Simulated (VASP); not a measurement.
# SrC2 (I4/mmm) in VASP: a series of runs

Runs on SrC2. Level: LDA. Tasks: single point.

All numbers are computed with VASP 6.6.1; they aren't measurements. Logs are shortened: lines on timing, memory, paths and dates and some standing lists are left out, and cuts for length are marked.

**1. The cell of the first run**

Symmetry: I4/mmm, No. 139, tetragonal system. Conventional cell: a = 3.390 Å, b = 3.390 Å, c = 5.981 Å, α = 90.00°, β = 90.00°, γ = 90.00°. Within 3.1 Å of Sr (site symmetry 4/mmm) lie 10 C at 2.37 to 2.47 Å. Within 1.7 Å of C (site symmetry 4mm) lie 1 C at 1.23 Å.

**2. Single point, LDA (11.45 Å³/atom)**

The input, INCAR:

```
  PREC = Accurate
  ENCUT = 520
  EDIFF = 1E-6
  ISMEAR = -1
  SIGMA = 0.05
  LREAL = F
  LASPH = T
  NELM = 60
  ALGO = Normal
  ISIF = 2
  LWAVE = F
  LCHARG = T
  GGA = CA
  LELF = T
  LVHAR = T
  NBANDS = 16
```

The input, KPOINTS:

```
Automatic mesh
0
Gamma
  12 12 12
```

The input, POSCAR:

```
SrC2
1.0
   -1.6948643132      1.6948643132      2.9903036955
    1.6948643132     -1.6948643132      2.9903036955
    1.6948643132      1.6948643132     -2.9903036955
Sr C
1 2
Direct
    0.0000000000      0.0000000000      0.0000000000
    0.3969649386      0.3969649386      0.0000000000
    0.6030350614      0.6030350614      0.0000000000
```

Potentials or basis: VASP PAW LDA potentials, release 64 (Sr_sv, C).

Run with:

```bash
$ cat potpaw_LDA.64/Sr_sv/POTCAR potpaw_LDA.64/C/POTCAR > POTCAR
$ mpirun -np 1 vasp_std > vasp.out
```

OUTCAR:

```text
PREC = Accurate
   ENCUT = 520
   EDIFF = 1E-6
   ISMEAR = -1
   LREAL = F
   LASPH = T
   NELM = 60
   ISIF = 2
   GGA = CA

 ion  position               nearest neighbor table
   1  0.000  0.000  0.000-   2 2.37   3 2.37   3 2.47   2 2.47   3 2.47   3 2.47   3 2.47   2 2.47
                             2 2.47   2 2.47
   2  0.397  0.397  0.000-   3 1.23   1 2.37   1 2.47   1 2.47   1 2.47   1 2.47
   3  0.603  0.603  0.000-   2 1.23   1 2.37   1 2.47   1 2.47   1 2.47   1 2.47

  LATTYP: Found a body centered tetragonal cell.
 ALAT       =     3.3897286264
 C/A-ratio  =     1.7643322077

  Lattice vectors:

 A1 = (  -1.6948643132,   1.6948643132,   2.9903036955)
 A2 = (   1.6948643132,  -1.6948643132,   2.9903036955)
 A3 = (   1.6948643132,   1.6948643132,  -2.9903036955)

Analysis of symmetry for initial positions (statically):
=====================================================================
 Subroutine PRICEL returns:
 Original cell was already a primitive cell.

 Routine SETGRP: Setting up the symmetry group for a
 body centered tetragonal supercell.

 Subroutine GETGRP returns: Found 16 space group operations
 (whereof 16 operations were pure point group operations)
 out of a pool of 16 trial point group operations.

The static configuration has the point symmetry D_4h.

Analysis of symmetry for dynamics (positions and initial velocities):
=====================================================================
 Subroutine PRICEL returns:
 Original cell was already a primitive cell.

 Routine SETGRP: Setting up the symmetry group for a
 body centered tetragonal supercell.

 Subroutine GETGRP returns: Found 16 space group operations
 (whereof 16 operations were pure point group operations)
 out of a pool of 16 trial point group operations.

The dynamic configuration has the point symmetry D_4h.

 Subroutine INISYM returns: Found 16 space group operations
 (whereof 16 operations are pure point group operations),
 and found     1 'primitive' translations

----------------------------------------------------------------------------------------

                                     Primitive cell

  volume of cell :      34.3594

  direct lattice vectors                    reciprocal lattice vectors
    -1.694864313  1.694864313  2.990303696     0.000000000  0.295008867  0.167207097
     1.694864313 -1.694864313  2.990303696     0.295008867  0.000000000  0.167207097
     1.694864313  1.694864313 -2.990303696     0.295008867  0.295008867  0.000000000

  length of vectors
     3.832368233  3.832368233  3.832368233     0.339099461  0.339099461  0.417205540

  position of ions in fractional coordinates (direct lattice)
     0.000000000  0.000000000  0.000000000
     0.396964939  0.396964939  0.000000000
     0.603035061  0.603035061  0.000000000

  ion indices of the primitive-cell ions
   primitive index   ion index
                 1           1
                 2           2
                 3           3

----------------------------------------------------------------------------------------

 KPOINTS: Automatic mesh

Automatic generation of k-mesh.
 Grid dimensions read from file:
 generate k-points for:   12   12   12

 Generating k-lattice:

  Cartesian coordinates                     Fractional coordinates (reciprocal lattice)
     0.000000000  0.024584072  0.013933925     0.083333333  0.000000000  0.000000000
     0.024584072  0.000000000  0.013933925     0.000000000  0.083333333  0.000000000
     0.024584072  0.024584072  0.000000000     0.000000000  0.000000000  0.083333333

  Length of vectors
     0.028258288  0.028258288  0.034767128

  Shift w.r.t. Gamma in fractional coordinates (k-lattice)
     0.000000000  0.000000000  0.000000000

 Subroutine IBZKPT returns following result:
 ===========================================

 Found    163 irreducible k-points:

 Following reciprocal coordinates:
            Coordinates               Weight
  0.000000  0.000000  0.000000      1.000000
  0.083333  0.000000 -0.000000      8.000000
  0.166667  0.000000 -0.000000      8.000000
  0.250000  0.000000 -0.000000      8.000000
  0.333333  0.000000 -0.000000      8.000000
  0.416667  0.000000  0.000000      8.000000
[... 16 lines left out ...]
  0.500000  0.166667 -0.000000     16.000000
 -0.416667  0.166667  0.000000     16.000000
 [... further k-points ...]
   k-points           NKPTS =    163   k-points in BZ     NKDIM =    163   number of bands    NBANDS=     16
   number of dos      NEDOS =    301   number of ions     NIONS =      3
   total plane-waves  NPLWV =  27000
   dimension x,y,z NGX =    30 NGY =   30 NGZ =   30
   dimension x,y,z NGXF=    60 NGYF=   60 NGZF=   60
   ions per type =               1   2
   NGX,Y,Z   is equivalent  to a cutoff of  13.01, 13.01, 13.01 a.u.
   NGXF,Y,Z  is equivalent  to a cutoff of  26.03, 26.03, 26.03 a.u.
 SYSTEM =  unknown system
   PREC   = accura    normal or accurate (medium, high low for compatibility)
   ISTART =      0    job   : 0-new  1-cont  2-samecut
   ICHARG =      2    charge: 1-file 2-atom 10-const
   ISPIN  =      1    spin polarized calculation?
   LNONCOLLINEAR =      F non collinear calculations
   LSORBIT =      F    spin-orbit coupling
   LASPH  =      T    aspherical Exc in radial PAW
   ENCUT  =  520.0 eV  38.22 Ry    6.18 a.u.   7.13  7.13  7.13*2*pi/ulx,y,z
   NELM   =     60;   NELMIN=  2; NELMDL= -5     # of ELM steps
   EDIFF  = 0.1E-05   stopping-criterion for ELM
   LREAL  =      F    real-space projection
[... 7 lines left out ...]
   TEBEG  =    0.0;   TEEND  =   0.0 temperature during run
   PSTRESS=    0.0 pullay stress
   NELECT =      18.0000    total number of electrons
   NUPDOWN=      -1.0000    fix difference up-down
   EMIN   =  10.00;   EMAX   =-10.00  energy-range for DOS
   EFERMI =   0.00;   METHOD = LEGACY
   ISMEAR =    -1;   SIGMA  =   0.05  broadening in eV -4-tet -1-fermi 0-gaus
   EFERMI_NEDOS =   21; number of points for ismear=-14 and -15
   IALGO  =     38    algorithm
   IMIX   =      4    mixing-type and parameters
     AMIX     =   0.40;   BMIX     =  1.00
     AMIX_MAG =   1.60;   BMIX_MAG =  1.00
  volume/ion in A,a.u.               =      11.45        77.29
  Fermi-wavevector in a.u.,A,eV,Ry     =   1.319727  2.493922 23.696969  1.741678
  Thomas-Fermi vector in A             =   2.449604
   LORBIT       =      0    0 simple, 1 ext, 2 COOP (PROOUT), +10 PAW based schemes
   GGA     = CA    functional components
   LHFCALC =     F    Hartree Fock is set to
   AEXX    =    0.0000 exact exchange contribution
   IVDW    =     0    specifies the selected vdW correction
   LEPSILON=     F    determine dielectric tensor
   LRPA    =     F    only Hartree local field effects (RPA)
 non-spin polarized calculation
  energy-cutoff  :      520.00
  volume of cell :       34.36
 maximum number of plane-waves:       944
 NGX is ok and might be reduce to    30

 number of electron      18.0000000 magnetization

 Free energy of the ion-electron system (eV)
  ---------------------------------------------------
  ext. energy  EPLUGINS =         0.00000000
  ---------------------------------------------------
  free energy    TOTEN  =       -19.11249686 eV

  energy without entropy =      -19.10537506  energy(sigma->0) =      -19.10893596

 E-fermi :   3.9773     XC(G=0): -11.7141

 val. band max:        3.9589756352   @ k =  -0.3333  -0.3333   0.1667
 cond. band min:       3.9859760061   @ k =   0.2500   0.2500   0.2500
 fundamental gap:      0.0270003709
 Fermi energy:         3.9773256600

 k-point     1 :       0.0000    0.0000    0.0000
  band No.  band energies     occupation
      1     -27.7865      2.00000
      2      -9.8137      2.00000
      3      -9.8137      2.00000
      4      -9.7739      2.00000
      5      -9.7084      2.00000
      6       0.0155      2.00000
[... 8 lines left out ...]
     15      14.6250      0.00000
     16      17.9901      0.00000

 k-point     2 :       0.0833    0.0000   -0.0000
  band No.  band energies     occupation
      1     -27.7726      2.00000
      2     -10.5613      2.00000
      3      -9.8023      2.00000
      4      -9.7422      2.00000
      5      -9.0179      2.00000
      6      -0.0763      2.00000
[... 8 lines left out ...]
     15      15.0312      0.00000
     16      17.5988      0.00000

 k-point     3 :       0.1667    0.0000   -0.0000
  band No.  band energies     occupation
      1     -27.7343      2.00000
      2     -11.2826      2.00000
      3      -9.8146      2.00000
      4      -9.7703      2.00000
      5      -8.2882      2.00000
      6      -0.3435      2.00000
[... 8 lines left out ...]
     15      15.8486      0.00000
     16      16.9885      0.00000

 k-point     4 :       0.2500    0.0000   -0.0000
  band No.  band energies     occupation
      1     -27.6812      2.00000
      2     -11.9079      2.00000
      3      -9.9104      2.00000
      4      -9.7250      2.00000
      5      -7.6399      2.00000
      6      -0.7269      2.00000
[... 8 lines left out ...]
     15      15.2140      0.00000
     16      15.9131      0.00000

 k-point     5 :       0.3333    0.0000   -0.0000
  band No.  band energies     occupation
      1     -27.6271      2.00000
      2     -12.3926      2.00000
      3     -10.0029      2.00000
      4      -9.6778      2.00000
      5      -7.1138      2.00000
      6      -1.1217      2.00000
[... 8 lines left out ...]
     15      15.1103      0.00000
     16      16.3730      0.00000

 k-point     6 :       0.4167    0.0000    0.0000
  band No.  band energies     occupation
      1     -27.5870      2.00000
      2     -12.7001      2.00000
      3     -10.0686      2.00000
      4      -9.6420      2.00000
      5      -6.7598      2.00000
      6      -1.4201      2.00000
[... 8 lines left out ...]
     15      15.3041      0.00000
     16      16.4223      0.00000

 k-point     7 :       0.5000    0.0000   -0.0000
  band No.  band energies     occupation
      1     -27.5722      2.00000
      2     -12.8055      2.00000
      3     -10.0922      2.00000
      4      -9.6286      2.00000
      5      -6.6329      2.00000
      6      -1.5324      2.00000
[... 8 lines left out ...]
     15      15.3240      0.00000
     16      15.9497      0.00000

 k-point     8 :       0.0833    0.0833   -0.0000
  band No.  band energies     occupation
      1     -27.7545      2.00000
      2     -10.8436      2.00000
      3      -9.9098      2.00000
      4      -9.7870      2.00000
      5      -8.6526      2.00000
      6      -0.3199      2.00000
[... 8 lines left out ...]
     15      15.5848      0.00000
     16      16.7056      0.00000

 k-point     9 :       0.1667    0.0833   -0.0000
  band No.  band energies     occupation
      1     -27.7138      2.00000
      2     -11.3882      2.00000
      3      -9.9573      2.00000
      4      -9.8545      2.00000
      5      -8.0839      2.00000
      6      -0.6121      2.00000
[... 8 lines left out ...]
     15      15.4455      0.00000
     16      16.5465      0.00000
[... 172 lines left out ...]
 k-point    19 :       0.1667    0.1667   -0.0000
  band No.  band energies     occupation
      1     -27.6735      2.00000
      2     -11.6159      2.00000
      3     -10.1779      2.00000
      4      -9.9392      2.00000
      5      -7.7419      2.00000
      6      -0.8331      2.00000
[... 8 lines left out ...]
     15      15.4121      0.00000
     16      16.8026      0.00000

 k-point    20 :       0.2500    0.1667   -0.0000
  band No.  band energies     occupation
      1     -27.6235      2.00000
      2     -11.9403      2.00000
      3     -10.2721      2.00000
      4     -10.0140      2.00000
      5      -7.4688      2.00000
      6      -1.0017      2.00000
[... 8 lines left out ...]
     15      15.8236      0.00000
     16      16.4415      0.00000

 k-point    21 :       0.3333    0.1667   -0.0000
  band No.  band energies     occupation
      1     -27.5771      2.00000
      2     -12.2585      2.00000
      3     -10.2528      2.00000
      4     -10.0591      2.00000
      5      -7.3265      2.00000
      6      -1.0925      2.00000
[... 8 lines left out ...]
     15      15.4846      0.00000
     16      15.9327      0.00000

 k-point    22 :       0.4167    0.1667    0.0000
  band No.  band energies     occupation
      1     -27.5472      2.00000
      2     -12.4744      2.00000
      3     -10.1900      2.00000
      4     -10.0610      2.00000
      5      -7.2918      2.00000
      6      -1.0754      2.00000
[... 8 lines left out ...]
     15      15.5370      0.00000
     16      16.0902      0.00000

 k-point    23 :       0.5000    0.1667   -0.0000
  band No.  band energies     occupation
      1     -27.5422      2.00000
      2     -12.5360      2.00000
      3     -10.1228      2.00000
      4     -10.0393      2.00000
      5      -7.3057      2.00000
      6      -0.9384      2.00000
[... 8 lines left out ...]
     15      15.7576      0.00000
     16      16.0645      0.00000

 k-point    24 :      -0.4167    0.1667    0.0000
  band No.  band energies     occupation
      1     -27.5638      2.00000
      2     -12.4288      2.00000
      3     -10.0602      2.00000
      4     -10.0290      2.00000
      5      -7.3318      2.00000
      6      -0.6939      2.00000
[... 8 lines left out ...]
     15      16.0920      0.00000
     16      16.4434      0.00000

 [... further k-points ...]

------------------------ aborting loop because EDIFF is reached ----------------------------------------

  FORCE on cell =-STRESS in cart. coord.  units (eV):
  Direction    XX          YY          ZZ          XY          YZ          ZX
  --------------------------------------------------------------------------------------
  -------------------------------------------------------------------------------------
  Total       13.7450879     13.7450879     13.9211894      0.0000000     -0.0000000      0.0000000
  in kB      640.9334585    640.9334585    649.1450725      0.0000000     -0.0000000      0.0000000
  external PRESSURE =     643.6706632 kB  Pullay stress =       0.0000000 kB

 VOLUME and BASIS-vectors are now :
 -----------------------------------------------------------------------------
  energy-cutoff  :      520.00
  volume of cell :       34.36
      direct lattice vectors                 reciprocal lattice vectors
    -1.694864313  1.694864313  2.990303696     0.000000000  0.295008867  0.167207097
     1.694864313 -1.694864313  2.990303696     0.295008867  0.000000000  0.167207097
     1.694864313  1.694864313 -2.990303696     0.295008867  0.295008867  0.000000000

 POSITION                                       TOTAL-FORCE (eV/Angst)
 -----------------------------------------------------------------------------------
      0.00000      0.00000      0.00000        -0.000000     -0.000000     -0.000000
      0.00000      0.00000      2.37409        -0.000000     -0.000000     -0.133115
      0.00000      0.00000      3.60652         0.000000      0.000000      0.133115
 -----------------------------------------------------------------------------------
    total drift:                                0.000000      0.000000      0.000000

  FREE ENERGIE OF THE ION-ELECTRON SYSTEM (eV)
  ---------------------------------------------------
  free  energy   TOTEN  =       -19.1124968581 eV

  energy  without entropy=      -19.1053750586  energy(sigma->0) =      -19.10893596
```

Wall time 67 s (1 thread of Intel Xeon Platinum 8488C (Sapphire Rapids), shared host); peak memory 0.22 GiB.

Results:

| Property | Result |
| --- | --- |
| Free energy | -19.1125 eV |
| Pressure | 64.4 GPa |
| Largest force | 0.133 eV/Å |
| Band gap on the k mesh | zero (bands 9 and 10 overlap by 0.87 eV) |

Forces on the atoms (eV/Å):
```
Sr   0.000  0.000  0.000
C    0.000  0.000 -0.133
C    0.000  0.000  0.133
```

Caveat: the cell stands under pressure.

(Part 1 of 2 ends here.)

The gap in the log of VASP goes by the Fermi energy; the results here count the filled bands.